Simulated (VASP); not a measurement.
A run of VASP 6.6.1:

POSCAR

```
Na
1.0
   -2.1410000000      2.1410000000      2.1410000000
    2.1410000000     -2.1410000000      2.1410000000
    2.1410000000      2.1410000000     -2.1410000000
Na
1
Direct
    0.0000000000      0.0000000000      0.0000000000
```

INCAR.step1

```
SYSTEM = Na
ALGO = Normal ; EDIFF = 1E-5
EDIFFG = -0.005 ; ENCUT = 550
GGA = PE ; GGA_COMPAT = .FALSE.
IBRION = 2 ; ISIF = 3
ISMEAR = -1 ; LASPH = .TRUE.
LCHARG = .FALSE. ; LREAL = .FALSE.
LWAVE = .TRUE. ; NELM = 120
NELMIN = 4 ; NSW = 100
PREC = Accurate ; SIGMA = 0.05
```

Contents of INCAR.step2:

```
SYSTEM = Na
ALGO = Normal ; EDIFF = 1E-7
EDIFFG = -0.02 ; ENCUT = 550
GGA_COMPAT = .FALSE. ; IBRION = 2
ISIF = 3 ; ISMEAR = -1
ISTART = 1 ; LASPH = .TRUE.
LCHARG = .FALSE. ; LMIXTAU = .TRUE.
LREAL = .FALSE. ; LWAVE = .FALSE.
METAGGA = R2SCAN ; NELM = 120
NELMIN = 4 ; NSW = 80
PREC = Accurate ; SIGMA = 0.05
```

The input KPOINTS:

```
k-points
0
G
  7 7 7
  0 0 0
```

Potentials or basis: VASP PAW PBE potentials, release 64 (Na_pv).

The run is started by

```sh
$ cat potpaw_PBE.64/Na_pv/POTCAR > POTCAR
$ cp INCAR.step1 INCAR
$ mpirun -np 1 vasp_std > vasp.out
$ cp INCAR.step2 INCAR
$ mpirun -np 1 vasp_std > vasp.out
```

Hardware: 1 thread of Intel(R) Xeon(R) Processor (Emerald Rapids), with other jobs on the host.

Q: How long does it take, and how much memory?

A: Run time: 3.1 min on 1 thread of Intel(R) Xeon(R) Processor (Emerald Rapids), on a shared host, peak memory 0.15 GiB. Counts: k points 20, ion steps 4.
